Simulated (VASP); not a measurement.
# C in VASP: further runs

The runs below take C through single point, relaxation of cell and atoms, with PBE.

Everything below comes from runs of VASP 6.6.1. Logs are shortened: lines on timing, memory, paths and dates and some standing lists are left out, and cuts for length are marked.

## Step 1: The cell of the first run

The cell holds a slab with vacuum, 1 atom: a = 1.713 Å, b = 1.713 Å, c = 23.800 Å, α = 90.00°, β = 90.00°, γ = 120.00°.

## Step 2: Single point, PBE

Input file INCAR:

```
SYSTEM = C
PREC = Accurate ; ENCUT = 520
EDIFF = 1E-6 ; ISMEAR = -1
SIGMA = 0.03 ; LREAL = .FALSE.
LASPH = .TRUE. ; NELM = 120
ALGO = Normal ; ISIF = 2
LWAVE = .FALSE. ; LCHARG = .TRUE.
LDIPOL = .TRUE. ; IDIPOL = 3
DIPOL = 0.5 0.5 0.462 ; GGA = PE
LELF = .TRUE. ; LVHAR = .TRUE.
LVACPOTAV = .TRUE. ; NBANDS = 8
GGA_COMPAT = .FALSE. ; NELMDL = -8
```

Input file KPOINTS:

```
regular mesh
0
G
  21 21 1
  0 0 0
```

Input file POSCAR:

```
C
1.0
    1.7127555999      0.0000000000      0.0000000000
   -0.8563778000      1.4832898600      0.0000000000
    0.0000000000      0.0000000000     23.8000000000
C
1
Direct
    0.0000000000      0.0000000000      0.4621848740
```

Potentials or basis: VASP PAW PBE potentials, release 64 (C).

Command:

```sh
> cat potpaw_PBE.64/C/POTCAR > POTCAR
> mpirun -np 1 vasp_std > vasp.out
```

OUTCAR:

```text
SYSTEM = C
   PREC = Accurate
   ENCUT = 520
   EDIFF = 1E-6
   ISMEAR = -1
   LREAL = .FALSE.
   LASPH = .TRUE.
   NELM = 120
   ISIF = 2
   GGA = PE
   NELMDL = -8

 ion  position               nearest neighbor table
   1  0.000  0.000  0.462-

  LATTYP: Found a hexagonal cell.
 ALAT       =     1.7127555999
 C/A-ratio  =    13.8957362051

  Lattice vectors:

 A1 = (   1.7127555999,   0.0000000000,   0.0000000000)
 A2 = (  -0.8563778000,   1.4832898600,   0.0000000000)
 A3 = (   0.0000000000,   0.0000000000,  23.8000000000)

Analysis of symmetry for initial positions (statically):
=====================================================================
 Subroutine PRICEL returns:
 Original cell was already a primitive cell.

 Routine SETGRP: Setting up the symmetry group for a
 hexagonal supercell.

 Subroutine GETGRP returns: Found 24 space group operations
 (whereof 12 operations were pure point group operations)
 out of a pool of 24 trial point group operations.

The static configuration has the point symmetry C_6v.
 The point group associated with its full space group is D_6h.

Analysis of symmetry for dynamics (positions and initial velocities):
=====================================================================
 Subroutine PRICEL returns:
 Original cell was already a primitive cell.

 Routine SETGRP: Setting up the symmetry group for a
 hexagonal supercell.

 Subroutine GETGRP returns: Found 24 space group operations
 (whereof 12 operations were pure point group operations)
 out of a pool of 24 trial point group operations.

The dynamic configuration has the point symmetry C_6v.
 The point group associated with its full space group is D_6h.

 Subroutine INISYM returns: Found 24 space group operations
 (whereof 12 operations are pure point group operations),
 and found     1 'primitive' translations

----------------------------------------------------------------------------------------

                                     Primitive cell

  volume of cell :      60.4642

  direct lattice vectors                    reciprocal lattice vectors
     1.712755600  0.000000000  0.000000000     0.583854462  0.337088531  0.000000000
    -0.856377800  1.483289860  0.000000000     0.000000000  0.674177062  0.000000000
[... 87 lines left out ...]
   IBRION =     -1    ionic relax: 0-MD 1-quasi-New 2-CG
   NFREE  =      0    steps in history (QN), initial steepest desc. (CG)
   ISIF   =      2    stress and relaxation
   ISYM   =      2    0-nonsym 1-usesym 2-fastsym
   POTIM  = 0.5000    time-step for ionic-motion
   TEBEG  =    0.0;   TEEND  =   0.0 temperature during run
   PSTRESS=    0.0 pullay stress
   NELECT =       4.0000    total number of electrons
   NUPDOWN=      -1.0000    fix difference up-down
   EMIN   =  10.00;   EMAX   =-10.00  energy-range for DOS
   EFERMI =   0.00;   METHOD = LEGACY
   ISMEAR =    -1;   SIGMA  =   0.03  broadening in eV -4-tet -1-fermi 0-gaus
   EFERMI_NEDOS =   21; number of points for ismear=-14 and -15
   IALGO  =     38    algorithm
   IMIX   =      4    mixing-type and parameters
     AMIX     =   0.40;   BMIX     =  1.00
     AMIX_MAG =   1.60;   BMIX_MAG =  1.00
  volume/ion in A,a.u.               =      60.46       408.03
  Fermi-wavevector in a.u.,A,eV,Ry     =   0.662108  1.251202  5.964614  0.438387
  Thomas-Fermi vector in A             =   1.735075
   LORBIT       =      0    0 simple, 1 ext, 2 COOP (PROOUT), +10 PAW based schemes
   GGA     = PE    functional components
   LHFCALC =     F    Hartree Fock is set to
   AEXX    =    0.0000 exact exchange contribution
   IVDW    =     0    specifies the selected vdW correction
   LEPSILON=     F    determine dielectric tensor
   LRPA    =     F    only Hartree local field effects (RPA)
 non-spin polarized calculation
  energy-cutoff  :      520.00
  volume of cell :       60.46
 maximum number of plane-waves:      1667
 NGX is ok and might be reduce to    14
   NGX =  7   NGY =  7   NGZ = 89

 dipolmoment           0.000000      0.000000     -0.000013 electrons x Angstroem

 number of electron       4.0000000 magnetization

 dipolmoment           0.000000      0.000000      0.000001 electrons x Angstroem

 Free energy of the ion-electron system (eV)
  ---------------------------------------------------
  ext. energy  EPLUGINS =         0.00000000
  ---------------------------------------------------
  free energy    TOTEN  =        -5.29011195 eV

  energy without entropy =       -5.28836870  energy(sigma->0) =       -5.28924032

 E-fermi :  -2.8239     XC(G=0):  -1.9289

 val. band max:       -2.8609282852   @ k =   0.3333   0.0952   0.0000
 cond. band min:      -2.7868677661   @ k =   0.2857   0.1905   0.0000
 fundamental gap:      0.0740605192
 Fermi energy:        -2.8239009850

 k-point     1 :       0.0000    0.0000    0.0000
  band No.  band energies     occupation
      1     -24.1955      2.00000
      2     -11.4027      2.00000
      3       0.2495      0.00000
      4       1.2052      0.00000
      5       1.4711      0.00000
      6       2.0342      0.00000
      7       2.4145      0.00000
      8       3.5306      0.00000
[... 243 lines left out ...]
 k-point    24 :       0.1905    0.0952    0.0000
  band No.  band energies     occupation
      1     -20.9770      2.00000
      2      -7.5815      2.00000
      3       3.7181      0.00000
      4       5.4920      0.00000
      5       5.5124      0.00000
      6       5.8620      0.00000
      7       6.3490      0.00000
      8       6.8225      0.00000

 [... further k-points ...]

------------------------ aborting loop because EDIFF is reached ----------------------------------------

  FORCE on cell =-STRESS in cart. coord.  units (eV):
  Direction    XX          YY          ZZ          XY          YZ          ZX
  --------------------------------------------------------------------------------------
  -------------------------------------------------------------------------------------
  Total        0.0098574      0.0098574     -0.0054595     -0.0000000      0.0000000     -0.0000000
  in kB        0.2611996      0.2611996     -0.1446651     -0.0000000      0.0000000     -0.0000000
  external PRESSURE =       0.1259114 kB  Pullay stress =       0.0000000 kB

 VOLUME and BASIS-vectors are now :
 -----------------------------------------------------------------------------
  energy-cutoff  :      520.00
  volume of cell :       60.46
      direct lattice vectors                 reciprocal lattice vectors
     1.712755600  0.000000000  0.000000000     0.583854462  0.337088531  0.000000000
    -0.856377800  1.483289860  0.000000000     0.000000000  0.674177062  0.000000000
     0.000000000  0.000000000 23.800000000     0.000000000  0.000000000  0.042016807

 POSITION                                       TOTAL-FORCE (eV/Angst)
 -----------------------------------------------------------------------------------
      0.00000      0.00000     11.00000         0.000000      0.000000     -0.000000
 -----------------------------------------------------------------------------------
    total drift:                                0.000000      0.000000      0.000009

  FREE ENERGIE OF THE ION-ELECTRON SYSTEM (eV)
  ---------------------------------------------------
  free  energy   TOTEN  =        -5.2901119478 eV

  energy  without entropy=       -5.2883687014  energy(sigma->0) =       -5.28924032

 vacuum level on the upper side and lower side of the slab         1.442         1.442
```

OSZICAR:

```text
N       E                     dE             d eps       ncg     rms          rms(c)
DAV:   1     0.174733024060E+02    0.17473E+02   -0.21964E+03   800   0.381E+02
DAV:   2    -0.472754958694E+01   -0.22201E+02   -0.14665E+02  1088   0.615E+01
DAV:   3    -0.538205784064E+01   -0.65451E+00   -0.60509E+00  1160   0.154E+01
[... 13 lines left out ...]
DAV:  17    -0.529006574654E+01   -0.22816E-03   -0.43187E-05  1056   0.228E-02    0.611E-03
DAV:  18    -0.529009709467E+01   -0.31348E-04   -0.36779E-06  1160   0.861E-03    0.156E-03
DAV:  19    -0.529010792655E+01   -0.10832E-04   -0.92754E-07  1160   0.335E-03    0.253E-03
DAV:  20    -0.529011135633E+01   -0.34298E-05   -0.70152E-07  1120   0.393E-03    0.102E-03
DAV:  21    -0.529011194777E+01   -0.59143E-06   -0.33875E-08  1208   0.983E-04
   1 F= -.52901119E+01 E0= -.52892403E+01  d E =-.174325E-02
```

stdout:

```text
POSCAR found type information on POSCAR C
 POSCAR found :  1 types and       1 ions
 scaLAPACK will be used
 LDA part: xc-table for (Slater+PW92), standard interpolation
 POSCAR, INCAR and KPOINTS ok, starting setup
 FFT: planning ... GRIDC
 FFT: planning ... GRID_SOFT
 FFT: planning ... GRID
 WAVECAR not read
 entering main loop
 -----------------------------------------------------------------------------
|                                                                             |
|           W    W    AA    RRRRR   N    N  II  N    N   GGGG   !!!           |
|           W    W   A  A   R    R  NN   N  II  NN   N  G    G  !!!           |
|           W    W  A    A  R    R  N N  N  II  N N  N  G       !!!           |
|           W WW W  AAAAAA  RRRRR   N  N N  II  N  N N  G  GGG   !            |
|           WW  WW  A    A  R   R   N   NN  II  N   NN  G    G                |
|           W    W  A    A  R    R  N    N  II  N    N   GGGG   !!!           |
|                                                                             |
|     Did not find any points to average over, which means that no vacuum     |
|     field-free region was found. Please increase the size of  your cell     |
|     in the dimension of the dipole correction to obtain accurate            |
|     workfunction values.                                                    |
|                                                                             |
 -----------------------------------------------------------------------------
```

It took 22 s on 1 thread of Intel Xeon Platinum 8559C (Emerald Rapids), shared host; peak memory 0.17 GiB.

What came out:

```
Free energy            : -5.2901 eV
Band gap on the k mesh : zero (bands 2 and 3 overlap by 1.26 eV)
```

Levels at points of the mesh, in eV from the Fermi level:
| k point | band 1 | band 2 | band 3 | band 4 | band 5 | band 6 | band 7 |
| --- | --- | --- | --- | --- | --- | --- | --- |
| (0.00, 0.00, 0.00) | -21.37 | -8.58 | 3.07 | 4.03 | 4.30 | 4.86 | 5.24 |

[end of part 1 of 2]
